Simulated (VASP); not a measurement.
Ca, 1 atom in the cell. It takes space group Pm-3m (No. 221, cubic). The conventional cell has a = 3.630 Å, b = 3.630 Å, c = 3.630 Å, α = 90.00°, β = 90.00°, γ = 90.00°. Within 4.8 Å of Ca (site symmetry m-3m) lie 6 Ca at 3.63 Å. This isn't the form of Ca at room conditions, which is fcc.

```yaml
Program: VASP 6.6.1
Task: relaxation of cell and atoms
Functional: LDA
Potentials_or_basis: VASP PAW LDA potentials, release 64 (Ca_sv)
Cutoff: 500 eV
k_mesh: 6 × 6 × 6
Occupations: gaussian, width 0.1 eV
Spin: no spin polarisation
Dipole_correction: no
Further_INCAR_settings: ALGO = Normal; EDIFF = 1e-07; IBRION = 2; EDIFFG = -0.01; NSW = 80; ISIF = 3
```

Potentials or basis: VASP PAW LDA potentials, release 64 (Ca_sv).

Run with:

```bash
$ cat potpaw_LDA.64/Ca_sv/POTCAR > POTCAR
$ mpirun -np 1 vasp_std > vasp.out
```

Hardware: 1 thread of Intel(R) Xeon(R) Processor (Emerald Rapids), with other jobs on the host.

**Question.** How long does it take, and how much memory?

**Answer.** It took 24 s on 1 thread of Intel(R) Xeon(R) Processor (Emerald Rapids), on a shared host, peak memory 0.15 GiB. Counts: scf iterations 50, k points 20, ion steps 5.
